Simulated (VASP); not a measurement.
# AgH8O4F in VASP: further runs, part 2 of 2

VASP 6.6.1. Earlier steps stand in the parts before.

### 3 Molecular dynamics, PBE+D3(BJ)

The input, INCAR:

```
ALGO = Normal
EDIFF = 1E-5
ENCUT = 440
GGA = PE
GGA_COMPAT = F
IBRION = 0
ISIF = 2
ISMEAR = -1
ISYM = 0
IVDW = 12
LASPH = T
LCHARG = T
LREAL = F
LWAVE = F
MAXMIX = 40
MDALGO = 2
NBANDS = 38
NELM = 120
NELMIN = 4
NSW = 40
POTIM = 0.75
PREC = Normal
RANDOM_SEED = 439560 0 0
SIGMA = 0.02
SMASS = 0
TEBEG = 1000.0
TEEND = 1000.0
```

The input, KPOINTS:

```
k-points
0
Gamma
  1 1 1
```

The input, POSCAR:

```
AgH8O4F
1.0
    5.4737040000      0.0000000000      0.0000000000
    0.0000000000      5.4737040000      0.0000000000
    0.0000000000      0.0000000000      5.4737040000
O H Ag F
4 8 1 1
Direct
    0.0285090300      0.1522632700      0.2672644800
    0.1645859400      0.8743605700      0.8424228400
    0.5893459300      0.3718858700      0.5404452700
    0.6399263900     -0.0119880100      0.7977461000
    0.0741577700      0.0766678900      0.0998361900
    0.0490022100     -0.0083379100      0.3565715800
    0.1438477800      0.8435849700      1.0298851000
    0.0305404300      0.7616361800      0.8171214000
    0.6875659700      0.4954041900      0.4617719500
    0.4402821000      0.4387702000      0.5677472400
    0.6772828400      0.1178811800      0.6927876900
    0.4642152100     -0.0521337300      0.7463639900
    0.6471588700      0.9998621200      0.2176222300
    0.8997581300      0.6993131800      0.3635407900
```

Potentials or basis: VASP PAW PBE potentials, release 64 (O, H, Ag, F).

The run is started by

```
> cat potpaw_PBE.64/O/POTCAR potpaw_PBE.64/H/POTCAR potpaw_PBE.64/Ag/POTCAR potpaw_PBE.64/F/POTCAR > POTCAR
> mpirun -np 1 vasp_gam > vasp.out
```

Wall time 3.9 min (1 thread of Intel Xeon 8481C, shared host); peak memory 0.2 GiB.

It converged, with:

```
Dispersion energy per atom : -0.051 eV
```

The path:
| step | potential energy change (eV) | largest force (eV/Å) | pressure (GPa) | volume (Å³) | temperature (K) |
| --- | --- | --- | --- | --- | --- |
| 1 | 0.0000 | 4.0647 | 0.83 | 164.00 | 1017 |
| 2 | -0.1449 | 4.6984 | 1.92 | 164.00 | 1083 |
| 3 | -0.3277 | 2.9626 | 2.35 | 164.00 | 1179 |
| 4 | -0.3507 | 3.2938 | 2.20 | 164.00 | 1186 |
| 5 | -0.2757 | 4.8120 | 1.46 | 164.00 | 1135 |
| 6 | -0.2859 | 4.6549 | -0.13 | 164.00 | 1121 |
| 7 | -0.3571 | 3.5758 | -2.14 | 164.00 | 1137 |
| 8 | -0.3932 | 3.6901 | -3.92 | 164.00 | 1132 |
| 9 | -0.3958 | 3.3558 | -5.12 | 164.00 | 1105 |
| 10 | -0.4104 | 3.5806 | -5.46 | 164.00 | 1081 |
| 11 | -0.4404 | 3.7299 | -4.94 | 164.00 | 1062 |
| 12 | -0.4466 | 3.4424 | -3.63 | 164.00 | 1030 |
| 13 | -0.4330 | 4.3483 | -1.91 | 164.00 | 990 |
| 14 | -0.4791 | 4.7929 | -0.31 | 164.00 | 981 |
| 15 | -0.5434 | 3.2551 | 0.91 | 164.00 | 976 |
| 16 | -0.4587 | 4.1295 | 1.76 | 164.00 | 895 |
| 17 | -0.2871 | 4.7888 | 1.93 | 164.00 | 775 |
| 18 | -0.2306 | 3.8900 | 1.05 | 164.00 | 720 |
| 19 | -0.2862 | 3.5111 | -0.62 | 164.00 | 733 |
| 20 | -0.3354 | 3.2851 | -2.43 | 164.00 | 750 |
| 21 | -0.3353 | 2.9231 | -3.89 | 164.00 | 745 |
| 22 | -0.3163 | 3.1308 | -4.69 | 164.00 | 733 |
| 23 | -0.3026 | 3.3297 | -4.72 | 164.00 | 727 |
| 24 | -0.2801 | 3.1947 | -4.00 | 164.00 | 720 |
| 25 | -0.2581 | 5.1207 | -2.80 | 164.00 | 722 |
| 26 | -0.3038 | 5.4991 | -1.52 | 164.00 | 766 |
| 27 | -0.3874 | 3.8159 | -0.48 | 164.00 | 832 |
| 28 | -0.3710 | 4.0625 | 0.34 | 164.00 | 851 |
| 29 | -0.2586 | 4.5856 | 0.72 | 164.00 | 818 |
| 30 | -0.1399 | 3.0165 | 0.46 | 164.00 | 780 |
| 31 | -0.0351 | 3.4564 | -0.34 | 164.00 | 754 |
| 32 | 0.0363 | 3.9149 | -1.54 | 164.00 | 751 |
| 33 | 0.0467 | 3.7042 | -2.72 | 164.00 | 789 |
| 34 | 0.0025 | 3.6289 | -3.67 | 164.00 | 864 |
| 35 | -0.0496 | 4.0345 | -4.07 | 164.00 | 952 |
| 36 | -0.0510 | 4.1134 | -3.75 | 164.00 | 1018 |
| 37 | -0.0350 | 5.8985 | -3.00 | 164.00 | 1083 |
| 38 | -0.1358 | 6.0724 | -2.21 | 164.00 | 1211 |
| 39 | -0.2880 | 3.7951 | -1.60 | 164.00 | 1366 |
| 40 | -0.2943 | 5.2796 | -1.01 | 164.00 | 1440 |

Caveat: the k points lie up to 1.15 Å⁻¹ apart, too coarse for converged energies, forces and pressures; the cutoff is under 1.25 times the usual one of these potentials, so pressure, stress and relaxed cells hold a basis-set (Pulay) error.

### 4 Single point, PBE+D3(BJ)

The input, INCAR:

```
PREC     = Accurate       # precision mode
ENCUT    = 520            # plane-wave cutoff, eV
EDIFF    = 1E-6           # SCF threshold, eV
ISMEAR   = -1             # smearing method
SIGMA    = 0.02           # smearing width, eV
LREAL    = F              # projectors in reciprocal space
LASPH    = T              # aspherical terms in the spheres
NELM     = 120            # most SCF steps
ALGO     = Normal         # electronic algorithm
ISIF     = 2              # what is computed and relaxed
LWAVE    = F              # write WAVECAR
LCHARG   = F              # write CHGCAR
GGA      = PE             # functional
IVDW     = 12             # dispersion correction
NBANDS   = 38             # bands
GGA_COMPAT= F
```

The input, KPOINTS:

```
regular mesh
0
Gamma
  1 1 1
```

The input, POSCAR:

```
AgH8O4F
1.0
    5.4737040000      0.0000000000      0.0000000000
    0.0000000000      5.4737040000      0.0000000000
    0.0000000000      0.0000000000      5.4737040000
O H Ag F
4 8 1 1
Direct
    0.0435719579      0.3005825671      0.1750185980
    0.3017883320      0.8663603293      0.7343656142
    0.4444705085      0.4564368113      0.5228086868
    0.7132099215      0.1701590002      0.7895750300
    0.0014067257      0.2541058121      0.0048961361
    0.0485959782      0.4813194137      0.1756214804
    0.1357398939      0.7991115340      0.7046234141
    0.3776236347      0.7443953856      0.6363332763
    0.6214621763      0.4957703230      0.4625935199
    0.3521198808      0.4335455480      0.3391305047
    0.5426672688      0.2128723073      0.7616597463
    0.7544616954      0.0044576762      0.7301819755
    0.6816042665      1.0653298023      0.2625827045
    0.8643324520      0.7580607209      0.4929020641
```

Potentials or basis: VASP PAW PBE potentials, release 64 (O, H, Ag, F).

The run is started by

```
> cat potpaw_PBE.64/O/POTCAR potpaw_PBE.64/H/POTCAR potpaw_PBE.64/Ag/POTCAR potpaw_PBE.64/F/POTCAR > POTCAR
> mpirun -np 1 vasp_gam > vasp.out
```

OUTCAR:

```text
PREC = Accurate
   ENCUT = 520
   EDIFF = 1E-6
   ISMEAR = -1
   LREAL = F
   LASPH = T
   NELM = 120
   ISIF = 2
   GGA = PE
   IVDW = 12
 IVDW          = 12

 ion  position               nearest neighbor table
   1  0.044  0.301  0.175-   6 0.99   5 0.99  13 2.41
   2  0.302  0.866  0.734-   8 0.95   7 0.99
   3  0.444  0.456  0.523-   9 1.05  10 1.13
   4  0.713  0.170  0.790-  11 0.97  12 0.99  13 2.66
[... 257 lines left out ...]
 -----------------------------------------------------------------------------
  energy-cutoff  :      520.00
  volume of cell :      164.00
      direct lattice vectors                 reciprocal lattice vectors
     5.473704000  0.000000000  0.000000000     0.182691647  0.000000000  0.000000000
     0.000000000  5.473704000  0.000000000     0.000000000  0.182691647  0.000000000
     0.000000000  0.000000000  5.473704000     0.000000000  0.000000000  0.182691647

 POSITION                                       TOTAL-FORCE (eV/Angst)
 -----------------------------------------------------------------------------------
      0.23850      1.64530      0.95800         0.348832      0.722299     -0.433566
      1.65190      4.74220      4.01970        -1.725913      0.647107      0.976517
      2.43290      2.49840      2.86170         0.211767     -0.346869     -5.386983
      3.90390      0.93140      4.32190         1.219901     -0.586264      1.180486
      0.00770      1.39090      0.02680         0.177359      0.379216      0.187995
      0.26600      2.63460      0.96130        -0.581074     -0.484608      0.033533
      0.74300      4.37410      3.85690        -0.043245      0.862972      0.060101
      2.06700      4.07460      3.48310         1.420950     -1.120233     -0.727582
      3.40170      2.71370      2.53210        -1.484071      0.210285      1.163833
      1.92740      2.37310      1.85630         1.449855      0.149484      3.830006
      2.97040      1.16520      4.16910        -0.161407     -0.503634     -0.482520
      4.12970      0.02440      3.99680        -0.550304      0.163192     -0.252742
      3.73090      0.35760      1.43730         0.217974     -0.118004      0.061761
      4.73110      4.14940      2.69800        -0.500624      0.025057     -0.210838
 -----------------------------------------------------------------------------------
    total drift:                               -0.000522     -0.000171      0.000965

  FREE ENERGIE OF THE ION-ELECTRON SYSTEM (eV)
  ---------------------------------------------------
  free  energy   TOTEN  =       -63.7000408732 eV

  energy  without entropy=      -63.7000408732  energy(sigma->0) =      -63.70004087
```

stdout:

```text
POSCAR found type information on POSCAR O H AgF
 POSCAR found :  4 types and      14 ions
 scaLAPACK will be used
 LDA part: xc-table for (Slater+PW92), standard interpolation
 POSCAR, INCAR and KPOINTS ok, starting setup
 FFT: planning ... GRIDC
 FFT: planning ... GRID_SOFT
 FFT: planning ... GRID
 WAVECAR not read
 entering main loop
```

Wall time 19 s (1 thread of Intel Xeon 8481C, shared host); peak memory 0.25 GiB.

Results:

| Quantity | Value |
| --- | --- |
| Free energy | -63.7000 eV |
| Pressure | -2.6 GPa |
| Largest force | 5.402 eV/Å |
| Dispersion energy per atom | -0.050 eV |

Forces on the atoms (eV/Å):
```
O    0.349  0.722 -0.434
O   -1.726  0.647  0.977
O    0.212 -0.347 -5.387
O    1.220 -0.586  1.180
H    0.177  0.379  0.188
H   -0.581 -0.485  0.034
H   -0.043  0.863  0.060
H    1.421 -1.120 -0.728
H   -1.484  0.210  1.164
H    1.450  0.149  3.830
H   -0.161 -0.504 -0.483
H   -0.550  0.163 -0.253
Ag   0.218 -0.118  0.062
F   -0.501  0.025 -0.211
```

Caveat: the k points lie up to 1.15 Å⁻¹ apart, too coarse for converged energies, forces and pressures.

### 5 Overview

```csv
task,cell,cutoff (eV),pressure (GPa),largest force (eV/Å)
single point,"as given, atomic positions A",520,2.0,3.71
molecular dynamics,"as given, atomic positions B",440,-,-
single point,"as given, atomic positions C",520,-2.6,5.40
```

Alike in all rows: level PBE+D3(BJ); potentials or basis VASP PAW PBE potentials, release 64 (O, H, Ag, F); no spin polarisation; k mesh 1 × 1 × 1; smearing fermi-dirac 0.02 eV.

Caveats: all runs use coarse meshes; the atoms stand as in a frame of molecular dynamics (at least some runs); the cutoff is under 1.25 times the usual one of these potentials, so pressure, stress and relaxed cells hold a basis-set (Pulay) error (at least some runs).

Total energies depend on the potentials used, so only differences within one code and one set of settings carry meaning.
